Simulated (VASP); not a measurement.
Here is a VASP 6.6.1 calculation.

The input INCAR:

```
SYSTEM = LiGaI2
PREC = Accurate ; ENCUT = 520
EDIFF = 1E-6 ; ISMEAR = 0
SIGMA = 0.1 ; LREAL = .FALSE.
LASPH = .TRUE. ; NELM = 80
ALGO = Normal ; ISIF = 2
LWAVE = .FALSE. ; LCHARG = .TRUE.
GGA = PE ; LELF = .TRUE.
LVHAR = .TRUE. ; NBANDS = 40
```

Contents of KPOINTS:

```
regular mesh
0
G
  4 2 4
  0 0 0
```

POSCAR

```
LiGaI2
1.0
   -4.4491251254      0.0000000000      0.0000000000
    0.0000000000      7.7061107665      0.0000000000
    2.2245625627     -1.2843517944     -7.4956732986
Li Ga I
2 2 4
Direct
    0.2500000000      0.7500000000      0.5000000000
    0.7500000000      0.2500000000      0.5000000000
    0.5000000000      0.5000000000      0.0000000000
    0.0000000000      0.0000000000      0.0000000000
    0.8610853458      0.6203617819      0.7221706916
    0.3610853458      0.1203617819      0.7221706916
    0.6389146542      0.8796382181      0.2778293084
    0.1389146542      0.3796382181      0.2778293084
```

Potentials or basis: VASP PAW PBE potentials, release 64 (Li_sv, Ga_d, I).

Launch:

```bash
$ cat potpaw_PBE.64/Li_sv/POTCAR potpaw_PBE.64/Ga_d/POTCAR potpaw_PBE.64/I/POTCAR > POTCAR
$ mpirun -np 1 vasp_std > vasp.out
```

Question: What does it give for the band gap on the k mesh?

Answer: 2.06 eV.

Caveat: spin-orbit coupling is left out, which moves the levels of the heavy elements. A k mesh can miss the band edges.

Timing: the PBE single point behind this (8 atoms in its input) needed 3.6 min (wall time) on one MPI rank of virtual AMD Turin. The host was shared, so the time is rough.
